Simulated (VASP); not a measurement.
ScCd: single point with LDA

ScCd:

```
Sc Cd
1.0
     3.52626    0.00000    0.00000
     0.00000    3.52626    0.00000
     0.00000    0.00000    3.52626
Sc Cd
1 1
Direct
  0.50000 0.50000 0.50000
  0.00000 0.00000 0.00000
```

| Quantity | Value |
| --- | --- |
| Program | VASP 6.6.1 |
| Task | single point |
| Functional | LDA |
| Potentials or basis | VASP PAW LDA potentials, release 64 (Sc_sv, Cd) |
| Cutoff | 500 eV |
| k mesh | 5 × 5 × 5 |
| Occupations | fermi-dirac, width 0.1 eV |
| Spin | no spin polarisation |
| Dipole correction | no |
| Further INCAR settings | ALGO = Normal; EDIFF = 1e-06; NBANDS = 18 |

```json
{"Pressure": "-5.1 GPa", "Band gap on the k mesh": "zero (an odd number of electrons rules out a gap without spin polarisation)"}
```

Levels at points of the mesh, in eV from the Fermi level:
```
           k point  band 7  band 8  band 9  band 10  band 11  band 12  band 13  band 14  band 15  band 16
(0.00, 0.00, 0.00)   -8.48   -8.48   -8.48    -7.38     0.14     0.14     2.38     2.38     2.38     4.89
```

Run time: 10 s on 1 thread of Intel(R) Xeon(R) Processor (Emerald Rapids), with other jobs on the host, peak memory 0.14 GiB.

Caveat: the cell stands under tension.
